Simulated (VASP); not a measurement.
**W: single point with PBEsol**

W:

```
W
1.0
    -1.58240    1.58240    1.58240
     1.58240   -1.58240    1.58240
     1.58240    1.58240   -1.58240
W
1
Direct
  0.00000 0.00000 0.00000
```

```yaml
Program: VASP 6.6.1
Task: single point
Functional: PBEsol
Potentials_or_basis: VASP PAW PBE potentials, release 64 (W_sv)
Cutoff: 500 eV
k_mesh: 8 × 8 × 8
Occupations: gaussian, width 0.1 eV
Spin: no spin polarisation
```

The pressure is -2.2 GPa and the band gap on the k mesh is zero (bands 7 and 8 overlap by 6.41 eV).

Levels at points of the mesh, in eV from the Fermi level:
| k point | band 5 | band 6 | band 7 | band 8 | band 9 | band 10 |
| --- | --- | --- | --- | --- | --- | --- |
| (0.00, 0.00, 0.00) | -9.43 | -1.01 | -1.01 | -1.01 | 2.46 | 2.46 |
| (0.50, 0.00, 0.00) | -6.06 | -3.35 | 0.92 | 2.36 | 3.34 | 6.40 |
| (0.50, 0.50, 0.50) | -5.63 | -5.63 | 5.41 | 5.41 | 5.41 | 8.48 |

Run time: 8.4 s on 1 thread of Intel Xeon 8481C (shared host), peak memory 0.12 GiB.

Caveat: the PAW data sets were made with another functional, which shifts forces and pressure a little; spin-orbit coupling is left out, which moves the levels of the heavy elements.
